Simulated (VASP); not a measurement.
# Zr in VASP: single point with LDA

Aim: the single point of Zr with LDA.

All numbers are computed with VASP 6.6.1; they aren't measurements. Logs are shortened: lines on timing, memory, paths and dates and some standing lists are left out, and cuts for length are marked.

## (1) The cell of the first run

The cell holds a slab with vacuum, 3 atoms: a = 3.181 Å, b = 3.181 Å, c = 24.954 Å, α = 90.00°, β = 90.00°, γ = 120.00°.

## (2) Single point, LDA

Input file INCAR:

```
SYSTEM = Zr
PREC     = Accurate       ! precision mode
ENCUT    = 400            ! plane-wave cutoff, eV
EDIFF    = 1E-6           ! SCF threshold, eV
ISMEAR   = 1              ! smearing method
SIGMA    = 0.1            ! smearing width, eV
LREAL    = .FALSE.        ! projectors in reciprocal space
LASPH    = .TRUE.         ! aspherical terms in the spheres
NELM     = 120            ! most SCF steps
ALGO     = Normal         ! electronic algorithm
ISIF     = 2              ! what is computed and relaxed
LWAVE    = .FALSE.        ! write WAVECAR
LCHARG   = .FALSE.        ! write CHGCAR
LDIPOL   = .TRUE.       
IDIPOL   = 3            
DIPOL    = 0.5 0.5 0.379
NBANDS   = 25             ! bands
GGA_COMPAT= .FALSE.      
NELMDL   = -8
```

Input file KPOINTS:

```
regular mesh
0
G
  12 12 1
  0 0 0
```

Input file POSCAR:

```
Zr
1.0
    3.1813233503      0.0000000000      0.0000000000
   -1.5906616752      2.7551068390      0.0000000000
    0.0000000000      0.0000000000     24.9540814757
Zr
3
Direct
    0.3333333333      0.6666666667      0.2805152338
    0.6666666667      0.3333333333      0.3764181654
    0.3333333333      0.6666666667      0.4787464344
```

Potentials or basis: VASP PAW LDA potentials, release 64 (Zr_sv).

Launch:

```console
$ cat potpaw_LDA.64/Zr_sv/POTCAR > POTCAR
$ mpirun -np 1 vasp_std > vasp.out
```

OUTCAR:

```text
SYSTEM = Zr
   PREC = Accurate
   ENCUT = 400
   EDIFF = 1E-6
   ISMEAR = 1
   LREAL = .FALSE.
   LASPH = .TRUE.
   NELM = 120
   ISIF = 2
   NELMDL = -8

 ion  position               nearest neighbor table
   1  0.333  0.667  0.281-   2 3.02   2 3.02   2 3.02
   2  0.667  0.333  0.376-   1 3.02   1 3.02   1 3.02   3 3.15   3 3.15   3 3.15
   3  0.333  0.667  0.479-   2 3.15   2 3.15   2 3.15

  LATTYP: Found a hexagonal cell.
 ALAT       =     3.1813233503
 C/A-ratio  =     7.8439311972

  Lattice vectors:

 A1 = (   3.1813233503,   0.0000000000,   0.0000000000)
 A2 = (  -1.5906616752,   2.7551068390,   0.0000000000)
 A3 = (   0.0000000000,   0.0000000000,  24.9540814757)

Analysis of symmetry for initial positions (statically):
=====================================================================
 Subroutine PRICEL returns:
 Original cell was already a primitive cell.

 Routine SETGRP: Setting up the symmetry group for a
 hexagonal supercell.

 Subroutine GETGRP returns: Found  6 space group operations
 (whereof  6 operations were pure point group operations)
 out of a pool of 24 trial point group operations.

The static configuration has the point symmetry C_3v.

Analysis of symmetry for dynamics (positions and initial velocities):
=====================================================================
 Subroutine PRICEL returns:
 Original cell was already a primitive cell.

 Routine SETGRP: Setting up the symmetry group for a
 hexagonal supercell.

 Subroutine GETGRP returns: Found  6 space group operations
 (whereof  6 operations were pure point group operations)
 out of a pool of 24 trial point group operations.

The dynamic configuration has the point symmetry C_3v.

 Subroutine INISYM returns: Found  6 space group operations
 (whereof  6 operations are pure point group operations),
 and found     1 'primitive' translations

----------------------------------------------------------------------------------------

                                     Primitive cell

  volume of cell :     218.7197

  direct lattice vectors                    reciprocal lattice vectors
     3.181323350  0.000000000  0.000000000     0.314334599  0.181481165  0.000000000
    -1.590661675  2.755106839  0.000000000     0.000000000  0.362962331  0.000000000
     0.000000000  0.000000000 24.954081476     0.000000000  0.000000000  0.040073605

  length of vectors
     3.181323350  3.181323350 24.954081476     0.362962331  0.362962331  0.040073605

  position of ions in fractional coordinates (direct lattice)
     0.333333333  0.666666667  0.280515234
     0.666666667  0.333333333  0.376418165
     0.333333333  0.666666667  0.478746434

  ion indices of the primitive-cell ions
   primitive index   ion index
                 1           1
                 2           2
                 3           3

----------------------------------------------------------------------------------------

 KPOINTS: regular mesh

Automatic generation of k-mesh.
 Grid dimensions read from file:
 generate k-points for:   12   12    1

 Generating k-lattice:

  Cartesian coordinates                     Fractional coordinates (reciprocal lattice)
     0.026194550  0.015123430  0.000000000     0.083333333  0.000000000  0.000000000
     0.000000000  0.030246861  0.000000000     0.000000000  0.083333333  0.000000000
     0.000000000  0.000000000  0.040073605     0.000000000  0.000000000  1.000000000

  Length of vectors
     0.030246861  0.030246861  0.040073605

  Shift w.r.t. Gamma in fractional coordinates (k-lattice)
     0.000000000  0.000000000  0.000000000

 Subroutine IBZKPT returns following result:
 ===========================================

 Found     19 irreducible k-points:

 Following reciprocal coordinates:
            Coordinates               Weight
  0.000000  0.000000  0.000000      1.000000
  0.083333  0.000000  0.000000      6.000000
  0.166667 -0.000000  0.000000      6.000000
  0.250000 -0.000000  0.000000      6.000000
  0.333333  0.000000  0.000000      6.000000
  0.416667  0.000000  0.000000      6.000000
[... 11 lines left out ...]
  0.333333  0.250000  0.000000     12.000000
  0.333333  0.333333  0.000000      2.000000
   k-points           NKPTS =     19   k-points in BZ     NKDIM =     19   number of bands    NBANDS=     25
   number of dos      NEDOS =    301   number of ions     NIONS =      3
   total plane-waves  NPLWV =  96768
   dimension x,y,z NGX =    24 NGY =   24 NGZ =  168
   dimension x,y,z NGXF=    48 NGYF=   48 NGZF=  336
   ions per type =               3
   NGX,Y,Z   is equivalent  to a cutoff of  12.54, 12.54, 11.19 a.u.
   NGXF,Y,Z  is equivalent  to a cutoff of  25.08, 25.08, 22.38 a.u.
 SYSTEM =  Zr
   PREC   = accura    normal or accurate (medium, high low for compatibility)
   ISTART =      0    job   : 0-new  1-cont  2-samecut
   ICHARG =      2    charge: 1-file 2-atom 10-const
   ISPIN  =      1    spin polarized calculation?
   LNONCOLLINEAR =      F non collinear calculations
   LSORBIT =      F    spin-orbit coupling
   LASPH  =      T    aspherical Exc in radial PAW
   ENCUT  =  400.0 eV  29.40 Ry    5.42 a.u.   5.19  5.19 40.69*2*pi/ulx,y,z
   NELM   =    120;   NELMIN=  2; NELMDL= -8     # of ELM steps
   EDIFF  = 0.1E-05   stopping-criterion for ELM
   LREAL  =      F    real-space projection
   EDIFFG = 0.1E-04   stopping-criterion for IOM
   NSW    =      0    number of steps for IOM
   IBRION =     -1    ionic relax: 0-MD 1-quasi-New 2-CG
   NFREE  =      0    steps in history (QN), initial steepest desc. (CG)
   ISIF   =      2    stress and relaxation
   ISYM   =      2    0-nonsym 1-usesym 2-fastsym
   POTIM  = 0.5000    time-step for ionic-motion
   TEBEG  =    0.0;   TEEND  =   0.0 temperature during run
   PSTRESS=    0.0 pullay stress
   NELECT =      36.0000    total number of electrons
   NUPDOWN=      -1.0000    fix difference up-down
   EMIN   =  10.00;   EMAX   =-10.00  energy-range for DOS
   EFERMI =   0.00;   METHOD = LEGACY
   ISMEAR =     1;   SIGMA  =   0.10  broadening in eV -4-tet -1-fermi 0-gaus
   EFERMI_NEDOS =   21; number of points for ismear=-14 and -15
   IALGO  =     38    algorithm
   IMIX   =      4    mixing-type and parameters
     AMIX     =   0.40;   BMIX     =  1.00
     AMIX_MAG =   1.60;   BMIX_MAG =  1.00
  volume/ion in A,a.u.               =      72.91       492.00
  Fermi-wavevector in a.u.,A,eV,Ry     =   0.897180  1.695425 10.951771  0.804932
  Thomas-Fermi vector in A             =   2.019732
   LORBIT       =      0    0 simple, 1 ext, 2 COOP (PROOUT), +10 PAW based schemes
   GGA     = CA    functional components
   LHFCALC =     F    Hartree Fock is set to
   AEXX    =    0.0000 exact exchange contribution
   IVDW    =     0    specifies the selected vdW correction
   LEPSILON=     F    determine dielectric tensor
   LRPA    =     F    only Hartree local field effects (RPA)
 non-spin polarized calculation
 Methfessel and Paxton  Order N= 1 SIGMA  =   0.10
  energy-cutoff  :      400.00
  volume of cell :      218.72
 maximum number of plane-waves:      4003
 NGX is ok and might be reduce to    24

 dipolmoment           0.000000      0.000000      0.008073 electrons x Angstroem

 number of electron      36.0000000 magnetization

 dipolmoment           0.000000      0.000000     -0.006664 electrons x Angstroem

 Free energy of the ion-electron system (eV)
  ---------------------------------------------------
  ext. energy  EPLUGINS =         0.00000000
  ---------------------------------------------------
  free energy    TOTEN  =       -25.87603184 eV

  energy without entropy =      -25.87525841  energy(sigma->0) =      -25.87577403

 E-fermi :  -0.1806     XC(G=0):  -4.3584

 val. band max:       -0.1838124662   @ k =   0.4167   0.0833   0.0000
 cond. band min:      -0.1774592876   @ k =   0.0833   0.0000   0.0000
 fundamental gap:      0.0063531786
 Fermi energy:        -0.1805948027

 k-point     1 :       0.0000    0.0000    0.0000
  band No.  band energies     occupation
      1     -48.6945      2.00000
      2     -48.6555      2.00000
      3     -48.2008      2.00000
      4     -27.2163      2.00000
      5     -26.9298      2.00000
      6     -26.4195      2.00000
[... 17 lines left out ...]
     24       1.2518     -0.00000
     25       1.3276     -0.00000

 k-point     2 :       0.0833    0.0000    0.0000
  band No.  band energies     occupation
      1     -48.6873      2.00000
      2     -48.6480      2.00000
      3     -48.1947      2.00000
      4     -27.1985      2.00000
      5     -26.9277      2.00000
      6     -26.4772      2.00000
[... 17 lines left out ...]
     24       1.3281     -0.00000
     25       1.4158     -0.00000

 k-point     3 :       0.1667   -0.0000    0.0000
  band No.  band energies     occupation
      1     -48.6676      2.00000
      2     -48.6275      2.00000
      3     -48.1779      2.00000
      4     -27.1504      2.00000
      5     -26.9261      2.00000
      6     -26.6330      2.00000
[... 17 lines left out ...]
     24       1.4172     -0.00000
     25       1.8880      0.00000

 k-point     4 :       0.2500   -0.0000    0.0000
  band No.  band energies     occupation
      1     -48.6405      2.00000
      2     -48.5992      2.00000
      3     -48.1549      2.00000
      4     -27.0950      2.00000
      5     -26.9424      2.00000
      6     -26.8237      2.00000
[... 17 lines left out ...]
     24       2.0312      0.00000
     25       2.4417      0.00000
[... 337 lines left out ...]
 k-point    17 :       0.2500    0.2500    0.0000
  band No.  band energies     occupation
      1     -48.5863      2.00000
      2     -48.5417      2.00000
      3     -48.1086      2.00000
      4     -27.1318      2.00000
      5     -27.0622      2.00000
      6     -27.0021      2.00000
[... 17 lines left out ...]
     24       2.8106      0.00000
     25       2.9908      0.00000

 k-point    18 :       0.3333    0.2500    0.0000
  band No.  band energies     occupation
      1     -48.5764      2.00000
      2     -48.5310      2.00000
      3     -48.1001      2.00000
      4     -27.1317      2.00000
      5     -27.0804      2.00000
      6     -26.9961      2.00000
[... 17 lines left out ...]
     24       3.2461      0.00000
     25       3.4009      0.00000

 k-point    19 :       0.3333    0.3333    0.0000
  band No.  band energies     occupation
      1     -48.5728      2.00000
      2     -48.5271      2.00000
      3     -48.0970      2.00000
      4     -27.0699      2.00000
      5     -27.0096      2.00000
      6     -26.9859      2.00000
[... 17 lines left out ...]
     24       3.3431      0.00000
     25       3.5958      0.00000

------------------------ aborting loop because EDIFF is reached ----------------------------------------

 vacuum level on the upper side and lower side of the slab       (xc-potential included)        -0.173        -0.025

  FORCE on cell =-STRESS in cart. coord.  units (eV):
  Direction    XX          YY          ZZ          XY          YZ          ZX
  --------------------------------------------------------------------------------------
  -------------------------------------------------------------------------------------
  Total       -3.0480871     -3.0480871     -0.9932300      0.0000000      0.0000000      0.0000000
  in kB      -22.3280145    -22.3280145     -7.2756629      0.0000000      0.0000000      0.0000000
  external PRESSURE =     -17.3105640 kB  Pullay stress =       0.0000000 kB

 VOLUME and BASIS-vectors are now :
 -----------------------------------------------------------------------------
  energy-cutoff  :      400.00
  volume of cell :      218.72
      direct lattice vectors                 reciprocal lattice vectors
     3.181323350  0.000000000  0.000000000     0.314334599  0.181481165  0.000000000
    -1.590661675  2.755106839  0.000000000     0.000000000  0.362962331  0.000000000
     0.000000000  0.000000000 24.954081476     0.000000000  0.000000000  0.040073605

 POSITION                                       TOTAL-FORCE (eV/Angst)
 -----------------------------------------------------------------------------------
     -0.00000      1.83674      7.00000         0.000000      0.000000     -0.056942
      1.59066      0.91837      9.39317        -0.000000     -0.000000      0.451341
     -0.00000      1.83674     11.94668         0.000000      0.000000     -0.394399
 -----------------------------------------------------------------------------------
    total drift:                                0.000000     -0.000000     -0.000117

  FREE ENERGIE OF THE ION-ELECTRON SYSTEM (eV)
  ---------------------------------------------------
  free  energy   TOTEN  =       -25.8760318409 eV

  energy  without entropy=      -25.8752584056  energy(sigma->0) =      -25.87577403

 vacuum level on the upper side and lower side of the slab         4.068         4.210
```

Wall time 2.2 min (1 thread of Intel Xeon 8481C, shared host); peak memory 0.24 GiB.

Results:

* Free energy: -25.8760 eV
* Largest force: 0.451 eV/Å
* Band gap on the k mesh: zero (bands 18 and 19 overlap by 1.14 eV)

Forces on the atoms (eV/Å):
```
Zr   0.000  0.000 -0.057
Zr   0.000  0.000  0.451
Zr   0.000  0.000 -0.394
```
